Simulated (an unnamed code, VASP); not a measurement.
Sn3Se: VASP beside the unnamed code

File POSCAR:

```
Sn3Se
1.0
    0.0000000000      3.7331380000      3.7331380000
    3.7331380000      0.0000000000      3.7331380000
    3.7331380000      3.7331380000      0.0000000000
Sn Se
3 1
Direct
    0.5000000000      0.5000000000      0.5000000000
    0.7500000000      0.7500000000      0.7500000000
    0.2500000000      0.2500000000      0.2500000000
    0.0000000000      0.0000000000      0.0000000000
```

The input INCAR.step1:

```
SYSTEM = Sn3Se
  PREC = Accurate
  ENCUT = 440
  EDIFF = 1E-5
  ISMEAR = -1
  SIGMA = 0.05
  LREAL = .FALSE.
  LASPH = .TRUE.
  NELM = 120
  ALGO = Normal
  ISIF = 2
  LWAVE = .TRUE.
  LCHARG = .FALSE.
  GGA = PE
  NBANDS = 32
  GGA_COMPAT = .FALSE.
```

File INCAR.step2:

```
SYSTEM = Sn3Se
  PREC = Accurate
  ENCUT = 440
  EDIFF = 1E-6
  ISMEAR = -1
  SIGMA = 0.05
  LREAL = .FALSE.
  LASPH = .TRUE.
  NELM = 120
  ALGO = Normal
  ISIF = 2
  LWAVE = .FALSE.
  LCHARG = .FALSE.
  METAGGA = R2SCAN
  LHFCALC = .TRUE.
  AEXX = 0.35
  LMIXTAU = .TRUE.
  PRECFOCK = Normal
  ISTART = 1
  NBANDS = 32
  GGA_COMPAT = .FALSE.
```

Contents of KPOINTS:

```
Automatic mesh
0
G
  4 4 4
  0 0 0
```

input.yaml

```yaml
crystal:
  lattice:
    - [0.0, 3.733138, 3.733138]
    - [3.733138, 0.0, 3.733138]
    - [3.733138, 3.733138, 0.0]
  atoms:
    - { symbol: Sn, position: [0.5, 0.5, 0.5] }
    - { symbol: Sn, position: [0.75, 0.75, 0.75] }
    - { symbol: Sn, position: [0.25, 0.25, 0.25] }
    - { symbol: Se, position: [0.0, 0.0, 0.0] }
hamiltonian:
  xc: { exchange: r2scan, correlation: r2scan, exx: { coeff: 0.35 } }
  pseudopotentials: { kind: paw }
kpoints:
  mp_grid: { grid: [4, 4, 4] }
scf:
  occupations: { method: fermi_dirac, width: 0.05 }
output:
  forces: true
  stress: true
  eigenvalues: true
```

Alike in both runs: task single point; functional r2SCAN-based global hybrid with a share of 0.35 of exact exchange; k mesh 4 × 4 × 4; occupations fermi-dirac, width 0.05 eV; no spin polarisation.

|  | VASP | unnamed code |
| --- | --- | --- |
| version | VASP 6.6.1 | unnamed code |
| potentials or method | VASP PAW PBE potentials, release 64 (Sn_d, Se) | unnamed-code PAW |
| plane-wave cutoff (eV) | 440 | 500 |
| valence electrons in the cell | 48 | 58 |

```tsv
	VASP	unnamed code	unnamed code less VASP
gap on the k mesh at the Fermi level (eV)	none	none	-
pressure (GPa)	-3.8	-3.3	+0.47
```

VASP's potentials were made for PBE, not for r2SCAN-based global hybrid. A gap of «none» marks a metal or a gap that the smearing closes. With one functional, cell and mesh, what is left measures potentials, basis and numerics. VASP's potentials hold 48 valence electrons a cell and the unnamed code's 58, so a difference there can come from the potentials and not from the codes.

The k mesh is coarse, so the values compare programs but aren't converged.

How long it took:

- unnamed code: 53 s of wall time on 2 threads of an Arm Neoverse V2, started by `dft run input.yaml --threads 2 --pin off --max-ram 5632MiB --backend cpu --events-out ev --progress --plain --runs-dir out`.

Each run was timed once on a host shared with other jobs, which can slow it. A time includes anything else that the run computed. The unnamed code was a development build.
